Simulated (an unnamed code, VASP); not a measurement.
# Two plane-wave programs on HPbNO4

The input INCAR:

```
PREC = Accurate ; ENCUT = 520
EDIFF = 1E-6 ; ISMEAR = -1
SIGMA = 0.05 ; LREAL = F
LASPH = T ; NELM = 100
ALGO = Normal ; ISIF = 2
LWAVE = F ; LCHARG = F
GGA = PE ; NBANDS = 57
```

File KPOINTS:

```
Automatic mesh
0
Gamma
  6 5 4
```

POSCAR

```
HPbNO4
1.0
    4.8914784672      0.0000000000      0.0000000000
    0.0000000000      5.5596337674      0.0000000000
    0.0000000000      0.0000000000      7.1948546426
H Pb N O
2 2 2 8
Direct
    0.0000000000      0.5000000000      0.1931700000
    0.5000000000      0.0000000000      0.8068300000
    0.5000000000      0.5000000000      0.9525700000
    0.0000000000      0.0000000000      0.0474300000
    0.0000000000      0.0000000000      0.6365400000
    0.5000000000      0.5000000000      0.3634600000
    0.0000000000      0.5000000000      0.0586000000
    0.5000000000      0.0000000000      0.9414000000
    0.0000000000      0.1956900000      0.7299500000
    0.0000000000      0.8043100000      0.7299500000
    0.0000000000      0.0000000000      0.4675000000
    0.5000000000      0.6956900000      0.2700500000
    0.5000000000      0.3043100000      0.2700500000
    0.5000000000      0.5000000000      0.5325000000
```

Contents of input.yaml:

```yaml
crystal:
  lattice:
    - [4.8914784672, 0.0, 0.0]
    - [0.0, 5.5596337674, 0.0]
    - [0.0, 0.0, 7.1948546426]
  atoms:
    - { symbol: H, position: [0.0, 0.5, 0.19317] }
    - { symbol: H, position: [0.5, 0.0, 0.80683] }
    - { symbol: Pb, position: [0.5, 0.5, 0.95257] }
    - { symbol: Pb, position: [0.0, 0.0, 0.04743] }
    - { symbol: "N", position: [0.0, 0.0, 0.63654] }
    - { symbol: "N", position: [0.5, 0.5, 0.36346] }
    - { symbol: O, position: [0.0, 0.5, 0.0586] }
    - { symbol: O, position: [0.5, 0.0, 0.9414] }
    - { symbol: O, position: [0.0, 0.19569, 0.72995] }
    - { symbol: O, position: [0.0, 0.80431, 0.72995] }
    - { symbol: O, position: [0.0, 0.0, 0.4675] }
    - { symbol: O, position: [0.5, 0.69569, 0.27005] }
    - { symbol: O, position: [0.5, 0.30431, 0.27005] }
    - { symbol: O, position: [0.5, 0.5, 0.5325] }
hamiltonian:
  xc: pbe
  pseudopotentials: { kind: paw }
kpoints:
  mp_grid: { grid: [6, 5, 4] }
scf:
  occupations: { method: fermi_dirac, width: 0.05 }
output:
  forces: true
  stress: true
  eigenvalues: true
  write_density: true
  write_potential: true
  elf: true
  volumetric_format: npy
```

Alike in both runs: task single point; functional PBE; k mesh 6 × 5 × 4; occupations fermi-dirac, width 0.05 eV; no spin polarisation.

```csv
,VASP,unnamed code
version,VASP 6.6.1,unnamed code
potentials or method,"VASP PAW PBE potentials, release 64 (H, Pb_d, N, O)",unnamed-code PAW
plane-wave cutoff (eV),520,420
valence electrons in the cell,88,88
```

|  | VASP | unnamed code | unnamed code less VASP |
| --- | --- | --- | --- |
| gap on the k mesh at the Fermi level (eV) | 2.91 | 2.92 | +0.013 |
| least direct gap on the mesh (eV) | 2.99 | 3.00 | +0.011 |
| pressure (GPa) | 2.7 | 2.0 | -0.74 |
| traceless stress, the component that is largest in VASP (GPa) | -2.23 | -1.25 | +0.989 |
| rms of the force components (eV/Å) | 0.400 | 0.222 | -0.1779 |

Atom by atom the forces differ by 0.183 eV/Å (rms over components). With one functional, cell and mesh, what is left measures potentials, basis and numerics.

Spin-orbit coupling is off throughout. Noted on VASP's run: the standard files for N, O and F lose accuracy on very short bonds. Noted on the unnamed code's run: odd divisions of the mesh miss points on the zone boundary, where band edges often lie, so the gap on the mesh can be too wide.

Time and hardware:

|  | VASP | unnamed code |
| --- | --- | --- |
| wall time | not given | 5.9 s |
| run on | 1 core | 8 threads |
| processor | Intel Xeon Platinum 8559C (Emerald Rapids) | Arm Neoverse V1 |
| launch command | `mpirun -np 1 vasp_std > vasp.out` | `dft run input.yaml --threads 8 --pin off --max-ram 20480MiB --backend cpu --events-out ev --progress --plain --runs-dir out` |

Each run was timed once on a shared host, so it is rough. A run may also have computed things that aren't shown. The unnamed code was a development build. These times show the scale of the cost.
